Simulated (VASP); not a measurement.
# Pt (Pm-3m) in VASP: notebook, part 2 of 2

VASP 6.6.1. The steps go on from the part before.

## (3) Single point, PBE

The input, INCAR:

```
ALGO     = Normal         # electronic algorithm
EDIFF    = 1E-6           # SCF threshold, eV
ENCUT    = 500            # plane-wave cutoff, eV
GGA      = PE             # functional
GGA_COMPAT= F            
ISIF     = 2              # what is computed and relaxed
ISMEAR   = 0              # smearing method
LASPH    = T              # aspherical terms in the spheres
LCHARG   = F              # write CHGCAR
LREAL    = F              # projectors in reciprocal space
LWAVE    = F              # write WAVECAR
NBANDS   = 11             # bands
NELM     = 120            # most SCF steps
PREC     = Accurate       # precision mode
SIGMA    = 0.1            # smearing width, eV
```

The input, KPOINTS:

```
k-points
0
Gamma
  9 9 9
```

The input, POSCAR:

```
Pt
1.0
    2.6257217086      0.0000000000      0.0000000000
    0.0000000000      2.6257217086      0.0000000000
    0.0000000000      0.0000000000      2.6257217086
Pt
1
Direct
    0.0000000000      0.0000000000      0.0000000000
```

Potentials or basis: VASP PAW PBE potentials, release 64 (Pt).

Started as:

```console
> cat potpaw_PBE.64/Pt/POTCAR > POTCAR
> mpirun -np 1 vasp_std > vasp.out
```

OUTCAR:

```text
EDIFF = 1E-6
   ENCUT = 500
   GGA = PE
   ISIF = 2
   ISMEAR = 0
   LASPH = T
   LREAL = F
   NELM = 120
   PREC = Accurate

 ion  position               nearest neighbor table
   1  0.000  0.000  0.000-

  LATTYP: Found a simple cubic cell.
 ALAT       =     2.6257217086

  Lattice vectors:

 A1 = (   2.6257217086,   0.0000000000,   0.0000000000)
 A2 = (   0.0000000000,   2.6257217086,   0.0000000000)
 A3 = (   0.0000000000,   0.0000000000,   2.6257217086)

Analysis of symmetry for initial positions (statically):
=====================================================================
 Subroutine PRICEL returns:
 Original cell was already a primitive cell.

 Routine SETGRP: Setting up the symmetry group for a
 simple cubic supercell.

 Subroutine GETGRP returns: Found 48 space group operations
 (whereof 48 operations were pure point group operations)
 out of a pool of 48 trial point group operations.

The static configuration has the point symmetry O_h .

Analysis of symmetry for dynamics (positions and initial velocities):
=====================================================================
 Subroutine PRICEL returns:
 Original cell was already a primitive cell.

 Routine SETGRP: Setting up the symmetry group for a
 simple cubic supercell.

 Subroutine GETGRP returns: Found 48 space group operations
 (whereof 48 operations were pure point group operations)
 out of a pool of 48 trial point group operations.

The dynamic configuration has the point symmetry O_h .

 Subroutine INISYM returns: Found 48 space group operations
 (whereof 48 operations are pure point group operations),
 and found     1 'primitive' translations

----------------------------------------------------------------------------------------

                                     Primitive cell

  volume of cell :      18.1028

  direct lattice vectors                    reciprocal lattice vectors
     2.625721709  0.000000000  0.000000000     0.380847672  0.000000000  0.000000000
     0.000000000  2.625721709  0.000000000     0.000000000  0.380847672  0.000000000
     0.000000000  0.000000000  2.625721709     0.000000000  0.000000000  0.380847672

  length of vectors
     2.625721709  2.625721709  2.625721709     0.380847672  0.380847672  0.380847672

  position of ions in fractional coordinates (direct lattice)
     0.000000000  0.000000000  0.000000000

  ion indices of the primitive-cell ions
   primitive index   ion index
                 1           1

----------------------------------------------------------------------------------------

 KPOINTS: k-points

Automatic generation of k-mesh.
 Grid dimensions read from file:
 generate k-points for:    9    9    9

 Generating k-lattice:

  Cartesian coordinates                     Fractional coordinates (reciprocal lattice)
     0.042316408  0.000000000  0.000000000     0.111111111  0.000000000  0.000000000
     0.000000000  0.042316408  0.000000000     0.000000000  0.111111111  0.000000000
     0.000000000  0.000000000  0.042316408     0.000000000  0.000000000  0.111111111

  Length of vectors
     0.042316408  0.042316408  0.042316408

  Shift w.r.t. Gamma in fractional coordinates (k-lattice)
     0.000000000  0.000000000  0.000000000

 Subroutine IBZKPT returns following result:
 ===========================================

 Found     35 irreducible k-points:

 Following reciprocal coordinates:
            Coordinates               Weight
  0.000000  0.000000  0.000000      1.000000
  0.111111  0.000000  0.000000      6.000000
  0.222222  0.000000  0.000000      6.000000
  0.333333  0.000000  0.000000      6.000000
  0.444444  0.000000  0.000000      6.000000
  0.111111  0.111111  0.000000     12.000000
[... 16 lines left out ...]
  0.333333  0.333333  0.111111     24.000000
  0.444444  0.333333  0.111111     48.000000
 [... further k-points ...]
   k-points           NKPTS =     35   k-points in BZ     NKDIM =     35   number of bands    NBANDS=     11
   number of dos      NEDOS =    301   number of ions     NIONS =      1
   total plane-waves  NPLWV =   8000
   dimension x,y,z NGX =    20 NGY =   20 NGZ =   20
   dimension x,y,z NGXF=    40 NGYF=   40 NGZF=   40
   ions per type =               1
   NGX,Y,Z   is equivalent  to a cutoff of  12.66, 12.66, 12.66 a.u.
   NGXF,Y,Z  is equivalent  to a cutoff of  25.33, 25.33, 25.33 a.u.
 SYSTEM =  unknown system
   PREC   = accura    normal or accurate (medium, high low for compatibility)
   ISTART =      0    job   : 0-new  1-cont  2-samecut
   ICHARG =      2    charge: 1-file 2-atom 10-const
   ISPIN  =      1    spin polarized calculation?
   LNONCOLLINEAR =      F non collinear calculations
   LSORBIT =      F    spin-orbit coupling
   LASPH  =      T    aspherical Exc in radial PAW
   ENCUT  =  500.0 eV  36.75 Ry    6.06 a.u.   4.79  4.79  4.79*2*pi/ulx,y,z
   NELM   =    120;   NELMIN=  2; NELMDL= -5     # of ELM steps
   EDIFF  = 0.1E-05   stopping-criterion for ELM
   LREAL  =      F    real-space projection
   EDIFFG = 0.1E-04   stopping-criterion for IOM
   NSW    =      0    number of steps for IOM
   IBRION =     -1    ionic relax: 0-MD 1-quasi-New 2-CG
   NFREE  =      0    steps in history (QN), initial steepest desc. (CG)
   ISIF   =      2    stress and relaxation
   ISYM   =      2    0-nonsym 1-usesym 2-fastsym
   POTIM  = 0.5000    time-step for ionic-motion
   TEBEG  =    0.0;   TEEND  =   0.0 temperature during run
   PSTRESS=    0.0 pullay stress
   NELECT =      10.0000    total number of electrons
   NUPDOWN=      -1.0000    fix difference up-down
   EMIN   =  10.00;   EMAX   =-10.00  energy-range for DOS
   EFERMI =   0.00;   METHOD = LEGACY
   ISMEAR =     0;   SIGMA  =   0.10  broadening in eV -4-tet -1-fermi 0-gaus
   EFERMI_NEDOS =   21; number of points for ismear=-14 and -15
   IALGO  =     38    algorithm
   IMIX   =      4    mixing-type and parameters
     AMIX     =   0.40;   BMIX     =  1.00
     AMIX_MAG =   1.60;   BMIX_MAG =  1.00
  volume/ion in A,a.u.               =      18.10       122.16
  Fermi-wavevector in a.u.,A,eV,Ry     =   1.343258  2.538390 24.549568  1.804342
  Thomas-Fermi vector in A             =   2.471346
   LORBIT       =      0    0 simple, 1 ext, 2 COOP (PROOUT), +10 PAW based schemes
   GGA     = PE    functional components
   LHFCALC =     F    Hartree Fock is set to
   AEXX    =    0.0000 exact exchange contribution
   IVDW    =     0    specifies the selected vdW correction
   LEPSILON=     F    determine dielectric tensor
   LRPA    =     F    only Hartree local field effects (RPA)
 non-spin polarized calculation
 Gauss-broadening in eV      SIGMA  =   0.10
  energy-cutoff  :      500.00
  volume of cell :       18.10
 maximum number of plane-waves:       467
 NGX is ok and might be reduce to    20

 number of electron      10.0000002 magnetization

 Free energy of the ion-electron system (eV)
  ---------------------------------------------------
  ext. energy  EPLUGINS =         0.00000000
  ---------------------------------------------------
  free energy    TOTEN  =        -5.63977779 eV

  energy without entropy =       -5.63394661  energy(sigma->0) =       -5.63686220

 E-fermi :   8.0975     XC(G=0): -12.2599

 val. band max:        8.0964166857   @ k =   0.4444   0.1111   0.1111
 cond. band min:       8.1338727351   @ k =   0.1111   0.1111   0.0000
 fundamental gap:      0.0374560494
 Fermi energy:         8.0975384515

 k-point     1 :       0.0000    0.0000    0.0000
  band No.  band energies     occupation
      1      -0.1919      2.00000
      2       2.5788      2.00000
      3       2.5788      2.00000
      4       8.4486      0.00000
      5       8.4486      0.00000
      6       8.4486      0.00000
      7      23.3235      0.00000
      8      23.3235      0.00000
      9      23.3235      0.00000
     10      29.0091      0.00000
     11      31.7041      0.00000

 k-point     2 :       0.1111    0.0000    0.0000
  band No.  band energies     occupation
      1       0.1454      2.00000
      2       2.6416      2.00000
      3       2.8904      2.00000
      4       8.1509      0.45014
      5       8.1509      0.45013
      6       8.4723      0.00000
      7      21.2717      0.00000
      8      23.9255      0.00000
      9      23.9255      0.00000
     10      29.9922      0.00000
     11      29.9966      0.00000
[... 295 lines left out ...]
 k-point    24 :       0.4444    0.3333    0.1111
  band No.  band energies     occupation
      1       3.1399      2.00000
      2       3.9000      2.00000
      3       6.0416      2.00000
      4       6.4159      2.00000
      5       7.6063      2.00000
      6      11.0334      0.00000
      7      14.3639      0.00000
      8      20.6356      0.00000
      9      23.2523      0.00000
     10      27.6856      0.00000
     11      30.6331      0.00000

 [... further k-points ...]
[... 5 lines left out ...]
  --------------------------------------------------------------------------------------
  -------------------------------------------------------------------------------------
  Total       -0.0499237     -0.0499237     -0.0499237      0.0000000      0.0000000     -0.0000000
  in kB       -4.4184646     -4.4184646     -4.4184646      0.0000000      0.0000000     -0.0000000
  external PRESSURE =      -4.4184646 kB  Pullay stress =       0.0000000 kB

 VOLUME and BASIS-vectors are now :
 -----------------------------------------------------------------------------
  energy-cutoff  :      500.00
  volume of cell :       18.10
      direct lattice vectors                 reciprocal lattice vectors
     2.625721709  0.000000000  0.000000000     0.380847672  0.000000000  0.000000000
     0.000000000  2.625721709  0.000000000     0.000000000  0.380847672  0.000000000
     0.000000000  0.000000000  2.625721709     0.000000000  0.000000000  0.380847672

 POSITION                                       TOTAL-FORCE (eV/Angst)
 -----------------------------------------------------------------------------------
      0.00000      0.00000      0.00000         0.000000      0.000000      0.000000
 -----------------------------------------------------------------------------------
    total drift:                                0.000000      0.000000      0.000000

  FREE ENERGIE OF THE ION-ELECTRON SYSTEM (eV)
  ---------------------------------------------------
  free  energy   TOTEN  =        -5.6397777872 eV

  energy  without entropy=       -5.6339466107  energy(sigma->0) =       -5.63686220
```

Run time: 3.6 s. Hardware: 1 thread of Intel Xeon 8481C, shared host; peak memory 0.13 GiB.

Results:

```yaml
Free_energy: -5.6398 eV
Pressure: -0.4 GPa
Band_gap_on_the_k_mesh: zero (bands 5 and 6 overlap by 2.63 eV)
```

Caveat: spin-orbit coupling is left out, which moves the levels of the heavy elements.

## (4) Relaxation of cell and atoms, PBE

The input, INCAR:

```
PREC = Accurate
ENCUT = 500
EDIFF = 1E-7
ISMEAR = 0
SIGMA = 0.1
LREAL = F
LASPH = T
NELM = 120
ALGO = Normal
ISIF = 3
LWAVE = F
LCHARG = F
GGA = PE
IBRION = 2
NSW = 80
EDIFFG = -0.02
GGA_COMPAT = F
NELMIN = 4
```

The input, KPOINTS:

```
Automatic mesh
0
Gamma
  8 8 8
```

POSCAR is that of step 3.

Started as:

```console
> cat potpaw_PBE.64/Pt/POTCAR > POTCAR
> mpirun -np 1 vasp_std > vasp.out
```

Wall time 11 s (1 thread of Intel Xeon 8481C, shared host); peak memory 0.13 GiB.

Results (log left out):

* Free energy: -5.5781 eV
* Relaxed volume: 18.08 Å³/atom
* Relaxed cell: a = 2.624 Å, b = 2.624 Å, c = 2.624 Å, α = 90.00°, β = 90.00°, γ = 90.00°
* Space group after relaxing (to 0.1 Å): Pm-3m (No. 221)
* Energy gained by relaxing: 0.0 meV/atom
* Ionic steps: 3
* Pressure after relaxing: 0.0 GPa
* Band gap on the k mesh: zero (bands 5 and 6 overlap by 2.97 eV)

Final structure:
```yaml
crystal:
  lattice:
    - [2.62447, 0.00000, 0.00000]
    - [0.00000, 2.62447, 0.00000]
    - [0.00000, 0.00000, 2.62447]
  atoms:
    - { symbol: Pt, position: [0.00000, 0.00000, 0.00000] }
```

Levels at points of the mesh, in eV from the Fermi level:
| k point | band 3 | band 4 | band 5 | band 6 | band 7 | band 8 |
| --- | --- | --- | --- | --- | --- | --- |
| (0.00, 0.00, 0.00) | -5.66 | 0.25 | 0.25 | 0.25 | 15.15 | 15.15 |
| (0.50, 0.00, 0.00) | -1.87 | -1.87 | -0.49 | 0.46 | 4.37 | 16.48 |
| (0.50, 0.50, 0.00) | -1.48 | -1.48 | 1.85 | 4.45 | 4.45 | 9.41 |
| (0.50, 0.50, 0.50) | -4.81 | 1.99 | 1.99 | 9.94 | 9.94 | 9.94 |

Caveat: spin-orbit coupling is left out, which moves the levels of the heavy elements.

## (5) The runs side by side

```csv
task,cell,k mesh,gap on the mesh (eV),pressure (GPa)
single point,as given,8 × 8 × 8,none,-0.4
single point,as given,9 × 9 × 9,none,-0.4
relaxation of cell and atoms,relaxed,8 × 8 × 8,none,0.0
```

Alike in all rows: level PBE; potentials or basis VASP PAW PBE potentials, release 64 (Pt); no spin polarisation; cutoff (eV) 500; smearing gaussian 0.1 eV.

Caveats: spin-orbit coupling is left out, which moves the levels of the heavy elements.

Absolute energies hang on the potentials; compare differences alone.

The gap in the log of VASP goes by the Fermi energy; the results here count the filled bands.